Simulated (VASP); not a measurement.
# Si8Ni6Pt (a cell with a defect) in VASP: a series of runs, part 2 of 2

VASP 6.6.1. Earlier steps stand in the parts before.

## (3) Single point, LDA

File INCAR:

```
ALGO = Normal
EDIFF = 1E-6
ENCUT = 520
GGA_COMPAT = False
ISIF = 2
ISMEAR = 1
LASPH = True
LCHARG = True
LELF = True
LREAL = False
LVHAR = True
LWAVE = False
NBANDS = 64
NELM = 120
PREC = Accurate
SIGMA = 0.1
```

File KPOINTS:

```
k-points
0
Gamma
  4 4 4
```

File POSCAR:

```
Si8Ni6Pt
1.0
    0.0000000000      3.3970617500      5.5985038700
    5.1384089300      0.0000000000      5.5985038700
    5.1384089300      3.3970617500      0.0000000000
Si Pt Ni
8 1 6
Direct
    0.2901801800      0.3353014800      0.4578132700
    0.7936235200      0.8318529600      0.9604018000
    0.0357294600      0.1383204400      0.2146199500
    0.7789430400      0.6766870400      0.4713194300
    0.2380532400      0.6823422700      0.5769010100
    0.6733106800      0.2468624900      0.0125074400
    0.3260309900      0.7345035600      0.9242004200
    0.7340981700      0.3139426100      0.5162656100
    0.2611901300      0.3442341800     -0.0110600000
    0.7468385300      1.0033331100      0.5035492400
    0.3407474400     -0.0176691500      0.5009648000
    0.7492689000      0.5735988100      0.9095683400
    0.0433339700      0.8069731400      0.2070863900
    0.4753815600      0.7710193900      0.2172596400
    1.0329445000      0.2132787400      0.7750754000
```

Potentials or basis: VASP PAW LDA potentials, release 64 (Si, Pt, Ni).

On the command line:

```
$ cat potpaw_LDA.64/Si/POTCAR potpaw_LDA.64/Pt/POTCAR potpaw_LDA.64/Ni/POTCAR > POTCAR
$ mpirun -np 1 vasp_std > vasp.out
```

OUTCAR:

```text
EDIFF = 1E-6
   ENCUT = 520
   ISIF = 2
   ISMEAR = 1
   LASPH = True
   LREAL = False
   NELM = 120
   PREC = Accurate

 ion  position               nearest neighbor table
   1  0.290  0.335  0.458-  11 2.35  15 2.36  10 2.36  13 2.39   4 2.66   9 2.91   5 2.92   8 2.92
                             7 3.04   9 3.26
   2  0.794  0.832  0.960-  12 2.34  14 2.36  10 2.36  13 2.39   4 2.66   9 2.90   6 2.92   8 2.93
                             7 3.04   9 3.27
   3  0.036  0.138  0.215-  12 2.28  11 2.28   9 2.42   5 2.43   6 2.43  15 2.44  14 2.44  10 2.50
                            13 2.51   8 2.55
   4  0.779  0.677  0.471-  13 2.31  12 2.33  11 2.33  14 2.37  15 2.37  10 2.47   2 2.66   1 2.66
                             8 2.81
   5  0.238  0.682  0.577-  13 2.33   9 2.33  14 2.33   3 2.43  10 2.49  11 2.53   7 2.65   8 2.75
                             1 2.92   6 2.96
   6  0.673  0.247  0.013-  13 2.33   9 2.33  15 2.33   3 2.43  10 2.49  12 2.53   7 2.65   8 2.75
                             2 2.92   5 2.96
   7  0.326  0.735  0.924-  13 2.17  12 2.21  11 2.21  15 2.49  14 2.49   5 2.65   6 2.65   2 3.04
                             1 3.04   9 3.05
   8  0.734  0.314  0.516-  15 2.34  14 2.34  10 2.35   3 2.55   5 2.75   6 2.75   4 2.81   1 2.92
                             2 2.93  11 3.10  12 3.10
   9  0.261  0.344  0.989-   5 2.33   6 2.33   3 2.42  12 2.67  11 2.67   2 2.90   1 2.91   7 3.05
                            15 3.07  14 3.07   1 3.26   2 3.27
  10  0.747  0.003  0.504-   8 2.35   1 2.36   2 2.36   4 2.47   6 2.49   5 2.49   3 2.50  13 2.59
                            11 2.77  12 2.77
  11  0.341  0.982  0.501-   7 2.21   3 2.28   4 2.33   1 2.35   5 2.53  14 2.63  15 2.63   9 2.67
                            10 2.77  12 2.78   8 3.10
  12  0.749  0.574  0.910-   7 2.21   3 2.28   4 2.33   2 2.34   6 2.53  15 2.63  14 2.63   9 2.67
                            10 2.77  11 2.78   8 3.10
  13  0.043  0.807  0.207-   7 2.17   4 2.31   5 2.33   6 2.33   2 2.39   1 2.39   3 2.51  10 2.59
                            15 2.68  14 2.68
  14  0.475  0.771  0.217-   5 2.33   8 2.34   2 2.36   4 2.37   3 2.44   7 2.49  11 2.63  12 2.63
                            13 2.68  15 3.01   9 3.07
  15  0.033  0.213  0.775-   6 2.33   8 2.34   1 2.36   4 2.37   3 2.44   7 2.49  12 2.63  11 2.63
                            13 2.68  14 3.01   9 3.07

  LATTYP: Found a face centered orthorhombic cell.
 ALAT       =     6.7941235000
 B/A-ratio  =     1.5126039231
 C/A-ratio  =     1.6480430095

  Lattice vectors:

 A1 = (   5.1384089300,   0.0000000000,  -5.5985038700)
 A2 = (   0.0000000000,   3.3970617500,  -5.5985038700)
 A3 = (   5.1384089300,   3.3970617500,   0.0000000000)

Analysis of symmetry for initial positions (statically):
=====================================================================
 Subroutine PRICEL returns:
 Original cell was already a primitive cell.

 Routine SETGRP: Setting up the symmetry group for a
 face centered orthorhombic supercell.

 Subroutine GETGRP returns: Found  1 space group operations
 (whereof  1 operations were pure point group operations)
 out of a pool of  8 trial point group operations.

The static configuration has the point symmetry C_1 .

Analysis of symmetry for dynamics (positions and initial velocities):
=====================================================================
 Subroutine PRICEL returns:
 Original cell was already a primitive cell.

[... 126 lines left out ...]
   ICHARG =      2    charge: 1-file 2-atom 10-const
   ISPIN  =      1    spin polarized calculation?
   LNONCOLLINEAR =      F non collinear calculations
   LSORBIT =      F    spin-orbit coupling
   LASPH  =      T    aspherical Exc in radial PAW
   ENCUT  =  520.0 eV  38.22 Ry    6.18 a.u.  12.18 14.13 11.45*2*pi/ulx,y,z
   NELM   =    120;   NELMIN=  2; NELMDL= -5     # of ELM steps
   EDIFF  = 0.1E-05   stopping-criterion for ELM
   LREAL  =      F    real-space projection
   EDIFFG = 0.1E-04   stopping-criterion for IOM
   NSW    =      0    number of steps for IOM
   IBRION =     -1    ionic relax: 0-MD 1-quasi-New 2-CG
   NFREE  =      0    steps in history (QN), initial steepest desc. (CG)
   ISIF   =      2    stress and relaxation
   ISYM   =      2    0-nonsym 1-usesym 2-fastsym
   POTIM  = 0.5000    time-step for ionic-motion
   TEBEG  =    0.0;   TEEND  =   0.0 temperature during run
   PSTRESS=    0.0 pullay stress
   NELECT =     102.0000    total number of electrons
   NUPDOWN=      -1.0000    fix difference up-down
   EMIN   =  10.00;   EMAX   =-10.00  energy-range for DOS
   EFERMI =   0.00;   METHOD = LEGACY
   ISMEAR =     1;   SIGMA  =   0.10  broadening in eV -4-tet -1-fermi 0-gaus
   EFERMI_NEDOS =   21; number of points for ismear=-14 and -15
   IALGO  =     38    algorithm
   IMIX   =      4    mixing-type and parameters
     AMIX     =   0.40;   BMIX     =  1.00
     AMIX_MAG =   1.60;   BMIX_MAG =  1.00
  volume/ion in A,a.u.               =      13.03        87.93
  Fermi-wavevector in a.u.,A,eV,Ry     =   1.318045  2.490744 23.636616  1.737242
  Thomas-Fermi vector in A             =   2.448043
   LORBIT       =      0    0 simple, 1 ext, 2 COOP (PROOUT), +10 PAW based schemes
   GGA     = CA    functional components
   LHFCALC =     F    Hartree Fock is set to
   AEXX    =    0.0000 exact exchange contribution
   IVDW    =     0    specifies the selected vdW correction
   LEPSILON=     F    determine dielectric tensor
   LRPA    =     F    only Hartree local field effects (RPA)
 non-spin polarized calculation
 Methfessel and Paxton  Order N= 1 SIGMA  =   0.10
  energy-cutoff  :      520.00
  volume of cell :      195.45
 maximum number of plane-waves:      5282
 NGX is ok and might be reduce to    50
   NGX = 25   NGY = 29   NGZ = 23

 number of electron     101.9999995 magnetization

 Free energy of the ion-electron system (eV)
  ---------------------------------------------------
  ext. energy  EPLUGINS =         0.00000000
  ---------------------------------------------------
  free energy    TOTEN  =      -100.20879058 eV

  energy without entropy =     -100.20703281  energy(sigma->0) =     -100.20820466

 E-fermi :   9.9429     XC(G=0): -12.1446

 val. band max:        9.9419216288   @ k =  -0.2500   0.2500   0.5000
 cond. band min:       9.9455614506   @ k =   0.5000   0.5000  -0.2500
 fundamental gap:      0.0036398217
 Fermi energy:         9.9429492209

 k-point     1 :       0.0000    0.0000    0.0000
  band No.  band energies     occupation
      1      -3.1681      2.00000
      2       0.1118      2.00000
      3       0.7571      2.00000
      4       0.9921      2.00000
      5       1.6266      2.00000
      6       1.6704      2.00000
[... 1573 lines left out ...]
     62      13.2045      0.00000
     63      13.5042      0.00000

 [... further k-points ...]

 [bands above 63 left out]

------------------------ aborting loop because EDIFF is reached ----------------------------------------

  FORCE on cell =-STRESS in cart. coord.  units (eV):
  Direction    XX          YY          ZZ          XY          YZ          ZX
  --------------------------------------------------------------------------------------
  -------------------------------------------------------------------------------------
  Total      -13.8450003     -3.8606402    -11.2364585      0.0082673      0.0023812     -4.1857983
  in kB     -113.4931023    -31.6472388    -92.1098237      0.0677707      0.0195200    -34.3126925
  external PRESSURE =     -79.0833883 kB  Pullay stress =       0.0000000 kB

 VOLUME and BASIS-vectors are now :
 -----------------------------------------------------------------------------
  energy-cutoff  :      520.00
  volume of cell :      195.45
      direct lattice vectors                 reciprocal lattice vectors
     0.000000000  3.397061750  5.598503870    -0.097306385  0.147186020  0.089309575
     5.138408930  0.000000000  5.598503870     0.097306385 -0.147186020  0.089309575
     5.138408930  3.397061750  0.000000000     0.097306385  0.147186020 -0.089309575

 POSITION                                       TOTAL-FORCE (eV/Angst)
 -----------------------------------------------------------------------------------
      4.07535      2.54098      3.50176        -0.143128      0.033139     -0.194778
      9.20934      5.95853      9.10024        -0.145073     -0.031875     -0.194337
      1.81355      0.85045      0.97442        -0.140951     -0.000249      0.193631
      5.89893      4.24722      8.14935         0.225840     -0.000562     -0.022885
      6.47051      2.76845      5.15284        -0.060765     -0.147377      0.001970
      1.33275      2.32977      5.15159        -0.060298      0.147068      0.001742
      8.52310      4.24711      5.93741         0.198971      0.000115      0.323054
      4.26595      4.24756      5.86746        -0.010803      0.000375      0.072259
      6.85039      4.24677      3.38947         0.077098     -0.001026     -0.053920
      2.60457      4.24764      4.19984        -0.041563     -0.000146      0.038738
      7.62178      2.85935      7.40726        -0.071321      0.018652     -0.028195
      7.62112      5.63517      7.40608        -0.072054     -0.018446     -0.028057
      5.21065      0.85069      4.76045         0.050970     -0.000224      0.036723
      5.07818      2.35294      6.97798         0.096270      0.093192     -0.073210
      5.07857      2.74489      1.37848         0.096806     -0.092635     -0.072733
 -----------------------------------------------------------------------------------
    total drift:                                0.000074     -0.000021      0.000471

  FREE ENERGIE OF THE ION-ELECTRON SYSTEM (eV)
  ---------------------------------------------------
  free  energy   TOTEN  =      -100.2087905803 eV

  energy  without entropy=     -100.2070328052  energy(sigma->0) =     -100.20820466
```

Wall time 22 min (1 thread of Oxide Virtual Turin-like, shared host); peak memory 0.49 GiB.

Results:

```
Free energy            : -100.2088 eV
Pressure               : -7.9 GPa
Largest force          : 0.379 eV/Å
Band gap on the k mesh : zero (bands 51 and 52 overlap by 0.36 eV)
```

Forces on the atoms (eV/Å):
```
Si  -0.143  0.033 -0.195
Si  -0.145 -0.032 -0.194
Si  -0.141  0.000  0.194
Si   0.226 -0.001 -0.023
Si  -0.061 -0.147  0.002
Si  -0.060  0.147  0.002
Si   0.199  0.000  0.323
Si  -0.011  0.000  0.072
Pt   0.077 -0.001 -0.054
Ni  -0.042  0.000  0.039
Ni  -0.071  0.019 -0.028
Ni  -0.072 -0.018 -0.028
Ni   0.051  0.000  0.037
Ni   0.096  0.093 -0.073
Ni   0.097 -0.093 -0.073
```

Caveat: spin-orbit coupling is left out, which moves the levels of the heavy elements. Spin polarisation is off, so any magnetic state and its effect on volume and gap are missing.

The gap in the log of VASP goes by the Fermi energy; the results here count the filled bands.